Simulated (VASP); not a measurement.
# TiC (Fm-3m) in VASP: a series of runs

The runs below take TiC through single point, relaxation of cell and atoms, with r2SCAN.

Everything below comes from runs of VASP 6.6.1. Logs are shortened: lines on timing, memory, paths and dates and some standing lists are left out, and cuts for length are marked.

### Step 1. The cell of the first run

Symmetry: Fm-3m, No. 225, cubic system. Conventional cell: a = 4.331 Å, b = 4.331 Å, c = 4.331 Å, α = 90.00°, β = 90.00°, γ = 90.00°. Ti (site symmetry m-3m) has 6 C at 2.17 Å within 2.9 Å. Within 2.9 Å of C (site symmetry m-3m) lie 6 Ti at 2.17 Å.

### Step 2. Single point, r2SCAN

File POSCAR:

```
TiC
1.0
    0.0000000000      2.1657188400      2.1657188400
    2.1657188400      0.0000000000      2.1657188400
    2.1657188400      2.1657188400      0.0000000000
Ti C
1 1
Direct
    0.0000000000      0.0000000000      0.0000000000
    0.5000000000      0.5000000000      0.5000000000
```

File INCAR.step1:

```
  PREC = Accurate
  ENCUT = 520
  ISMEAR = 0
  SIGMA = 0.1
  LREAL = False
  LASPH = True
  NELM = 60
  NBANDS = 15
  GGA = PE
  ALGO = Normal
  EDIFF = 1E-4
  LWAVE = True
  LCHARG = False
```

File INCAR.step2:

```
  PREC = Accurate
  ENCUT = 520
  EDIFF = 1E-6
  ISMEAR = 0
  SIGMA = 0.1
  LREAL = False
  LASPH = True
  NELM = 60
  ALGO = Normal
  ISIF = 2
  LWAVE = False
  LCHARG = False
  METAGGA = R2SCAN
  LMIXTAU = True
  NBANDS = 15
  ISTART = 1
```

File KPOINTS:

```
regular mesh
0
Gamma
  8 8 8
```

Potentials or basis: VASP PAW PBE potentials, release 64 (Ti_sv, C).

Started as:

```bash
> cat potpaw_PBE.64/Ti_sv/POTCAR potpaw_PBE.64/C/POTCAR > POTCAR
> cp INCAR.step1 INCAR
> mpirun -np 1 vasp_std > vasp.out
> cp INCAR.step2 INCAR
> mpirun -np 1 vasp_std > vasp.out
```

OUTCAR:

```text
PREC = Accurate
   ENCUT = 520
   EDIFF = 1E-6
   ISMEAR = 0
   LREAL = False
   LASPH = True
   NELM = 60
   ISIF = 2
   METAGGA = R2SCAN
   ISTART = 1

 ion  position               nearest neighbor table
   1  0.000  0.000  0.000-   2 2.17   2 2.17   2 2.17   2 2.17   2 2.17   2 2.17
   2  0.500  0.500  0.500-   1 2.17   1 2.17   1 2.17   1 2.17   1 2.17   1 2.17

  LATTYP: Found a face centered cubic cell.
 ALAT       =     4.3314376800

  Lattice vectors:

 A1 = (   0.0000000000,   2.1657188400,   2.1657188400)
 A2 = (   2.1657188400,   0.0000000000,   2.1657188400)
 A3 = (   2.1657188400,   2.1657188400,   0.0000000000)

Analysis of symmetry for initial positions (statically):
=====================================================================
 Subroutine PRICEL returns:
 Original cell was already a primitive cell.

 Routine SETGRP: Setting up the symmetry group for a
 face centered cubic supercell.

 Subroutine GETGRP returns: Found 48 space group operations
 (whereof 48 operations were pure point group operations)
 out of a pool of 48 trial point group operations.

The static configuration has the point symmetry O_h .

Analysis of symmetry for dynamics (positions and initial velocities):
=====================================================================
 Subroutine PRICEL returns:
 Original cell was already a primitive cell.

 Routine SETGRP: Setting up the symmetry group for a
 face centered cubic supercell.

 Subroutine GETGRP returns: Found 48 space group operations
 (whereof 48 operations were pure point group operations)
 out of a pool of 48 trial point group operations.

The dynamic configuration has the point symmetry O_h .

 Subroutine INISYM returns: Found 48 space group operations
 (whereof 48 operations are pure point group operations),
 and found     1 'primitive' translations

----------------------------------------------------------------------------------------

                                     Primitive cell

  volume of cell :      20.3159

  direct lattice vectors                    reciprocal lattice vectors
     0.000000000  2.165718840  2.165718840    -0.230870227  0.230870227  0.230870227
     2.165718840  0.000000000  2.165718840     0.230870227 -0.230870227  0.230870227
     2.165718840  2.165718840  0.000000000     0.230870227  0.230870227 -0.230870227

  length of vectors
     3.062788956  3.062788956  3.062788956     0.399878963  0.399878963  0.399878963

  position of ions in fractional coordinates (direct lattice)
     0.000000000  0.000000000  0.000000000
     0.500000000  0.500000000  0.500000000

  ion indices of the primitive-cell ions
   primitive index   ion index
                 1           1
                 2           2

----------------------------------------------------------------------------------------

 KPOINTS: regular mesh

Automatic generation of k-mesh.
 Grid dimensions read from file:
 generate k-points for:    8    8    8

 Generating k-lattice:

  Cartesian coordinates                     Fractional coordinates (reciprocal lattice)
    -0.028858778  0.028858778  0.028858778     0.125000000  0.000000000  0.000000000
     0.028858778 -0.028858778  0.028858778     0.000000000  0.125000000  0.000000000
     0.028858778  0.028858778 -0.028858778     0.000000000  0.000000000  0.125000000

  Length of vectors
     0.049984870  0.049984870  0.049984870

  Shift w.r.t. Gamma in fractional coordinates (k-lattice)
     0.000000000  0.000000000  0.000000000

 Subroutine IBZKPT returns following result:
 ===========================================

 Found     29 irreducible k-points:

 Following reciprocal coordinates:
            Coordinates               Weight
  0.000000  0.000000  0.000000      1.000000
  0.125000  0.000000  0.000000      8.000000
  0.250000  0.000000  0.000000      8.000000
  0.375000  0.000000  0.000000      8.000000
  0.500000  0.000000  0.000000      4.000000
  0.125000  0.125000  0.000000      6.000000
[... 16 lines left out ...]
  0.500000  0.250000  0.125000     48.000000
 -0.375000  0.250000  0.125000     24.000000
 [... further k-points ...]
   k-points           NKPTS =     29   k-points in BZ     NKDIM =     29   number of bands    NBANDS=     15
   number of dos      NEDOS =    301   number of ions     NIONS =      2
   total plane-waves  NPLWV =  13824
   dimension x,y,z NGX =    24 NGY =   24 NGZ =   24
   dimension x,y,z NGXF=    48 NGYF=   48 NGZF=   48
   ions per type =               1   1
   NGX,Y,Z   is equivalent  to a cutoff of  13.03, 13.03, 13.03 a.u.
   NGXF,Y,Z  is equivalent  to a cutoff of  26.05, 26.05, 26.05 a.u.
 SYSTEM =  unknown system
   PREC   = accura    normal or accurate (medium, high low for compatibility)
   ISTART =      1    job   : 0-new  1-cont  2-samecut
   ICHARG =      0    charge: 1-file 2-atom 10-const
   ISPIN  =      1    spin polarized calculation?
   LNONCOLLINEAR =      F non collinear calculations
   LSORBIT =      F    spin-orbit coupling
   LASPH  =      T    aspherical Exc in radial PAW
   ENCUT  =  520.0 eV  38.22 Ry    6.18 a.u.   5.69  5.69  5.69*2*pi/ulx,y,z
   NELM   =     60;   NELMIN=  2; NELMDL=  0     # of ELM steps
   EDIFF  = 0.1E-05   stopping-criterion for ELM
   LREAL  =      F    real-space projection
   EDIFFG = 0.1E-04   stopping-criterion for IOM
   NSW    =      0    number of steps for IOM
   IBRION =     -1    ionic relax: 0-MD 1-quasi-New 2-CG
   NFREE  =      0    steps in history (QN), initial steepest desc. (CG)
   ISIF   =      2    stress and relaxation
   ISYM   =      2    0-nonsym 1-usesym 2-fastsym
   POTIM  = 0.5000    time-step for ionic-motion
   TEBEG  =    0.0;   TEEND  =   0.0 temperature during run
   PSTRESS=    0.0 pullay stress
   NELECT =      16.0000    total number of electrons
   NUPDOWN=      -1.0000    fix difference up-down
   EMIN   =  10.00;   EMAX   =-10.00  energy-range for DOS
   EFERMI =   0.00;   METHOD = LEGACY
   ISMEAR =     0;   SIGMA  =   0.10  broadening in eV -4-tet -1-fermi 0-gaus
   EFERMI_NEDOS =   21; number of points for ismear=-14 and -15
   IALGO  =     38    algorithm
   IMIX   =      4    mixing-type and parameters
     AMIX     =   0.40;   BMIX     =  1.00
     AMIX_MAG =   1.60;   BMIX_MAG =  1.00
  volume/ion in A,a.u.               =      10.16        68.55
  Fermi-wavevector in a.u.,A,eV,Ry     =   1.511829  2.856943 31.097854  2.285628
  Thomas-Fermi vector in A             =   2.621834
   LORBIT       =      0    0 simple, 1 ext, 2 COOP (PROOUT), +10 PAW based schemes
   METAGGA = R2SCAN    functional components
   LHFCALC =     F    Hartree Fock is set to
   AEXX    =    0.0000 exact exchange contribution
   IVDW    =     0    specifies the selected vdW correction
   LEPSILON=     F    determine dielectric tensor
   LRPA    =     F    only Hartree local field effects (RPA)
 non-spin polarized calculation
 Gauss-broadening in eV      SIGMA  =   0.10
  energy-cutoff  :      520.00
  volume of cell :       20.32
 maximum number of plane-waves:       568
   NGX = 11   NGY = 11   NGZ = 11

 number of electron      16.0000000 magnetization

 Free energy of the ion-electron system (eV)
  ---------------------------------------------------
  ext. energy  EPLUGINS =         0.00000000
  ---------------------------------------------------
  free energy    TOTEN  =       -24.86915060 eV

  energy without entropy =      -24.86822320  energy(sigma->0) =      -24.86868690

 E-fermi :   9.4143     XC(G=0): -13.5888

 val. band max:        9.3460867017   @ k =   0.5000   0.5000   0.0000
 cond. band min:       9.5118570667   @ k =   0.1250   0.1250   0.0000
 fundamental gap:      0.1657703650
 Fermi energy:         9.4142925339

 k-point     1 :       0.0000    0.0000    0.0000
  band No.  band energies     occupation
      1     -49.4926      2.00000
      2     -24.4704      2.00000
      3     -24.4704      2.00000
      4     -24.4704      2.00000
      5      -3.7147      2.00000
      6      10.3523      0.00000
      7      10.3523      0.00000
      8      10.3524      0.00000
      9      11.1586      0.00000
     10      11.1586      0.00000
     11      11.1586      0.00000
     12      11.2025      0.00000
     13      11.2025      0.00000
     14      20.6871      0.00000
     15      24.3185      0.00000

 k-point     2 :       0.1250    0.0000    0.0000
  band No.  band energies     occupation
      1     -49.4817      2.00000
      2     -24.5482      2.00000
      3     -24.4774      2.00000
      4     -24.4773      2.00000
      5      -3.3575      2.00000
      6       8.8568      2.00000
      7       9.1297      1.99994
      8       9.1297      1.99994
      9      10.7414      0.00000
     10      10.7414      0.00000
     11      11.8649      0.00000
     12      13.3700      0.00000
     13      13.3700      0.00000
     14      21.2748      0.00000
     15      24.3051      0.00000

 k-point     3 :       0.2500    0.0000    0.0000
  band No.  band energies     occupation
      1     -49.4551      2.00000
      2     -24.7323      2.00000
      3     -24.4941      2.00000
      4     -24.4941      2.00000
      5      -2.3752      2.00000
      6       6.6107      2.00000
      7       7.6293      2.00000
      8       7.6293      2.00000
      9      11.4324      0.00000
     10      11.4324      0.00000
     11      12.5166      0.00000
     12      15.5602      0.00000
     13      15.5603      0.00000
     14      21.2260      0.00000
     15      24.6745      0.00000
[... 343 lines left out ...]
 k-point    23 :       0.5000    0.2500    0.1250
  band No.  band energies     occupation
      1     -49.4138      2.00000
      2     -24.8627      2.00000
      3     -24.6371      2.00000
      4     -24.5464      2.00000
      5      -0.9561      2.00000
      6       4.8023      2.00000
      7       6.5918      2.00000
      8       7.0172      2.00000
      9      11.5460      0.00000
     10      12.7765      0.00000
     11      13.5789      0.00000
     12      15.0051      0.00000
     13      17.1283      0.00000
     14      21.7051      0.00000
     15      24.2482      0.00000

 k-point    24 :      -0.3750    0.2500    0.1250
  band No.  band energies     occupation
      1     -49.4049      2.00000
      2     -24.9043      2.00000
      3     -24.6494      2.00000
      4     -24.5618      2.00000
      5      -0.5312      2.00000
      6       4.4156      2.00000
      7       6.2913      2.00000
      8       6.7646      2.00000
      9      12.2906      0.00000
     10      12.4846      0.00000
     11      13.5368      0.00000
     12      16.1108      0.00000
     13      16.5603      0.00000
     14      21.0795      0.00000
     15      24.3945      0.00000

 [... further k-points ...]
[... 5 lines left out ...]
  --------------------------------------------------------------------------------------
  -------------------------------------------------------------------------------------
  Total        0.0402582      0.0402582      0.0402582      0.0000000      0.0000000     -0.0000000
  in kB        3.1748922      3.1748922      3.1748922      0.0000000      0.0000000     -0.0000000
  external PRESSURE =       3.1748922 kB  Pullay stress =       0.0000000 kB

 VOLUME and BASIS-vectors are now :
 -----------------------------------------------------------------------------
  energy-cutoff  :      520.00
  volume of cell :       20.32
      direct lattice vectors                 reciprocal lattice vectors
     0.000000000  2.165718840  2.165718840    -0.230870227  0.230870227  0.230870227
     2.165718840  0.000000000  2.165718840     0.230870227 -0.230870227  0.230870227
     2.165718840  2.165718840  0.000000000     0.230870227  0.230870227 -0.230870227

 POSITION                                       TOTAL-FORCE (eV/Angst)
 -----------------------------------------------------------------------------------
      0.00000      0.00000      0.00000        -0.000000     -0.000000      0.000000
      2.16572      2.16572      2.16572         0.000000      0.000000     -0.000000
 -----------------------------------------------------------------------------------
    total drift:                                0.000000     -0.000000     -0.000000

  FREE ENERGIE OF THE ION-ELECTRON SYSTEM (eV)
  ---------------------------------------------------
  free  energy   TOTEN  =       -24.8691505979 eV

  energy  without entropy=      -24.8682231984  energy(sigma->0) =      -24.86868690
```

Wall time 78 s (1 thread of Oxide Virtual Turin-like, shared host); peak memory 0.12 GiB.

What came out:

* Free energy: -24.8692 eV
* Pressure: 0.3 GPa
* Band gap on the k mesh: zero (bands 8 and 9 overlap by 1.31 eV)

Levels at points of the mesh, in eV from the Fermi level:
| k point | band 6 | band 7 | band 8 | band 9 | band 10 | band 11 |
| --- | --- | --- | --- | --- | --- | --- |
| (0.00, 0.00, 0.00) | 0.94 | 0.94 | 0.94 | 1.74 | 1.74 | 1.74 |
| (0.50, 0.00, 0.00) | -6.01 | -3.05 | -3.05 | 3.21 | 3.21 | 4.45 |
| (0.50, 0.50, 0.00) | -3.61 | -1.44 | -0.07 | -0.07 | 2.80 | 3.84 |

Caveat: the PAW data sets were made with another functional, which shifts forces and pressure a little.

### Step 3. Single point, r2SCAN

This run uses another cell than the first one, of 10.14 Å³/atom.

File POSCAR:

```
TiC
1.0
    0.0000000000      2.1641813820      2.1641813820
    2.1641813820      0.0000000000      2.1641813820
    2.1641813820      2.1641813820      0.0000000000
Ti C
1 1
Direct
    0.0000000000      0.0000000000      0.0000000000
    0.5000000000      0.5000000000      0.5000000000
```

File INCAR.step1:

```
ALGO     = Normal         # electronic algorithm
EDIFF    = 1E-4           # SCF threshold, eV
ENCUT    = 520            # plane-wave cutoff, eV
GGA      = PE             # functional
ISMEAR   = 0              # smearing method
LASPH    = True           # aspherical terms in the spheres
LCHARG   = False          # write CHGCAR
LREAL    = False          # projectors in reciprocal space
LWAVE    = True           # write WAVECAR
NBANDS   = 15             # bands
NELM     = 80             # most SCF steps
PREC     = Accurate       # precision mode
SIGMA    = 0.1            # smearing width, eV
```

File INCAR.step2:

```
ALGO     = Normal         # electronic algorithm
EDIFF    = 1E-6           # SCF threshold, eV
ENCUT    = 520            # plane-wave cutoff, eV
ISIF     = 2              # what is computed and relaxed
ISMEAR   = 0              # smearing method
ISTART   = 1            
LASPH    = True           # aspherical terms in the spheres
LCHARG   = False          # write CHGCAR
LMIXTAU  = True         
LREAL    = False          # projectors in reciprocal space
LWAVE    = False          # write WAVECAR
METAGGA  = R2SCAN         # meta-GGA
NBANDS   = 15             # bands
NELM     = 80             # most SCF steps
PREC     = Accurate       # precision mode
SIGMA    = 0.1            # smearing width, eV
```

File KPOINTS:

```
k-points
0
Gamma
  14 14 14
```

Potentials or basis: VASP PAW PBE potentials, release 64 (Ti_sv, C).

Started as:

```bash
> cat potpaw_PBE.64/Ti_sv/POTCAR potpaw_PBE.64/C/POTCAR > POTCAR
> cp INCAR.step1 INCAR
> mpirun -np 1 vasp_std > vasp.out
> cp INCAR.step2 INCAR
> mpirun -np 1 vasp_std > vasp.out
```

Wall time 4.8 min (1 thread of Oxide Virtual Turin-like, shared host); peak memory 0.13 GiB.

Results (log left out):

- Free energy: -24.8695 eV
- Pressure: 0.8 GPa
- Band gap on the k mesh: zero (bands 8 and 9 overlap by 1.33 eV)

Levels at points of the mesh, in eV from the Fermi level:
```csv
k point,band 6,band 7,band 8,band 9,band 10,band 11
"(0.00, 0.00, 0.00)",0.87,0.87,0.87,1.68,1.68,1.68
"(0.50, 0.00, 0.00)",-6.09,-3.13,-3.13,3.16,3.16,4.40
"(0.50, 0.50, 0.00)",-3.68,-1.51,-0.14,-0.14,2.75,3.79
```

Caveat: the PAW data sets were made with another functional, which shifts forces and pressure a little.

### Step 4. Single point, r2SCAN

File POSCAR:

```
TiC
1.0
    0.0000000000      2.1643510445      2.1643510445
    2.1643510445      0.0000000000      2.1643510445
    2.1643510445      2.1643510445      0.0000000000
Ti C
1 1
Direct
    0.0000000000      0.0000000000      0.0000000000
    0.5000000000      0.5000000000      0.5000000000
```

File INCAR.step1:

```
ALGO = Normal ; EDIFF = 1E-4
ENCUT = 520 ; GGA = PE
ISMEAR = -1 ; LASPH = T
LCHARG = F ; LREAL = F
LWAVE = T ; NBANDS = 15
NELM = 60 ; PREC = Accurate
SIGMA = 0.15
```

File INCAR.step2:

```
ALGO = Normal ; EDIFF = 1E-6
ENCUT = 520 ; ISIF = 2
ISMEAR = -1 ; ISTART = 1
LASPH = T ; LCHARG = T
LELF = T ; LMIXTAU = T
LREAL = F ; LVHAR = T
LWAVE = F ; METAGGA = R2SCAN
NBANDS = 15 ; NELM = 60
PREC = Accurate ; SIGMA = 0.15
```

File KPOINTS:

```
k-points
0
Gamma
  16 16 16
```

Started as:

```bash
> cat potpaw_PBE.64/Ti_sv/POTCAR potpaw_PBE.64/C/POTCAR > POTCAR
> cp INCAR.step1 INCAR
> mpirun -np 1 vasp_std > vasp.out
> cp INCAR.step2 INCAR
> mpirun -np 1 vasp_std > vasp.out
```

Run time: 6.7 min. Hardware: 1 thread of Oxide Virtual Turin-like, shared host; peak memory 0.14 GiB.

Results (log left out):

```yaml
Free_energy: -24.8787 eV
Pressure: 0.8 GPa
Band_gap_on_the_k_mesh: zero (bands 8 and 9 overlap by 1.32 eV)
```

Levels at points of the mesh, in eV from the Fermi level:
```csv
k point,band 4,band 5,band 6,band 7,band 8,band 9,band 10,band 11,band 12,band 13
"(0.00, 0.00, 0.00)",-33.94,-13.21,0.87,0.87,0.87,1.67,1.67,1.67,1.73,1.73
"(0.50, 0.00, 0.00)",-33.99,-9.70,-6.10,-3.13,-3.13,3.15,3.15,4.39,8.54,8.54
"(0.50, 0.50, 0.00)",-34.12,-10.94,-3.69,-1.52,-0.14,-0.14,2.75,3.79,3.79,5.98
```

Caveat: the PAW data sets were made with another functional, which shifts forces and pressure a little.

### Step 5. Relaxation of cell and atoms, r2SCAN

File POSCAR:

```
TiC
1.0
    0.0000000000      2.1657188400      2.1657188400
    2.1657188400      0.0000000000      2.1657188400
    2.1657188400      2.1657188400      0.0000000000
Ti C
1 1
Direct
    0.0000000000      0.0000000000      0.0000000000
    0.5000000000      0.5000000000      0.5000000000
```

File INCAR.step1:

```
SYSTEM = TiC
PREC = Accurate ; ENCUT = 600
ISMEAR = 0 ; SIGMA = 0.1
LREAL = .False. ; LASPH = .True.
NELM = 100 ; GGA = PE
ALGO = Normal ; EDIFF = 1E-4
LWAVE = .True. ; LCHARG = .False.
```

File INCAR.step2:

```
SYSTEM = TiC
PREC = Accurate ; ENCUT = 600
EDIFF = 1E-6 ; ISMEAR = 0
SIGMA = 0.1 ; LREAL = .False.
LASPH = .True. ; NELM = 100
ALGO = Normal ; ISIF = 3
LWAVE = .False. ; LCHARG = .False.
METAGGA = R2SCAN ; LMIXTAU = .True.
IBRION = 2 ; NSW = 100
EDIFFG = -0.002 ; ISTART = 1
```

File KPOINTS:

```
Automatic mesh
0
Gamma
  14 14 14
  0 0 0
```

Started as:

```bash
> cat potpaw_PBE.64/Ti_sv/POTCAR potpaw_PBE.64/C/POTCAR > POTCAR
> cp INCAR.step1 INCAR
> mpirun -np 1 vasp_std > vasp.out
> cp INCAR.step2 INCAR
> mpirun -np 1 vasp_std > vasp.out
```

It took 19 min on 1 thread of Oxide Virtual Turin-like, shared host; peak memory 0.14 GiB.

The run converged. Its results:

```
Free energy                           : -24.8714 eV
Relaxed volume                        : 10.17 Å³/atom
Relaxed cell                          : a = 3.064 Å, b = 3.064 Å, c = 3.064 Å, α = 60.00°, β = 60.00°, γ = 60.00°
Space group after relaxing (to 0.1 Å) : Fm-3m (No. 225)
Energy gained by relaxing             : 0.0 meV/atom
Ionic steps                           : 12
Pressure after relaxing               : 0.0 GPa
Band gap on the k mesh                : zero (bands 8 and 9 overlap by 1.33 eV)
```

Final structure:
```
Ti C
1.0
     0.00000    2.16625    2.16625
     2.16625    0.00000    2.16625
     2.16625    2.16625    0.00000
Ti C
1 1
Direct
  0.00000 0.00000 0.00000
  0.50000 0.50000 0.50000
```

Levels at points of the mesh, in eV from the Fermi level:
```csv
k point,band 4,band 5,band 6,band 7,band 8,band 9,band 10,band 11,band 12
"(0.00, 0.00, 0.00)",-33.95,-13.19,0.87,0.87,0.87,1.67,1.67,1.67,1.72
"(0.50, 0.00, 0.00)",-34.00,-9.69,-6.08,-3.12,-3.12,3.15,3.15,4.38,8.52
"(0.50, 0.50, 0.00)",-34.12,-10.93,-3.68,-1.50,-0.14,-0.14,2.74,3.78,3.78
```

Caveat: the PAW data sets were made with another functional, which shifts forces and pressure a little.

[end of part 1 of 2]

The gap in the log of VASP goes by the Fermi energy; the results here count the filled bands.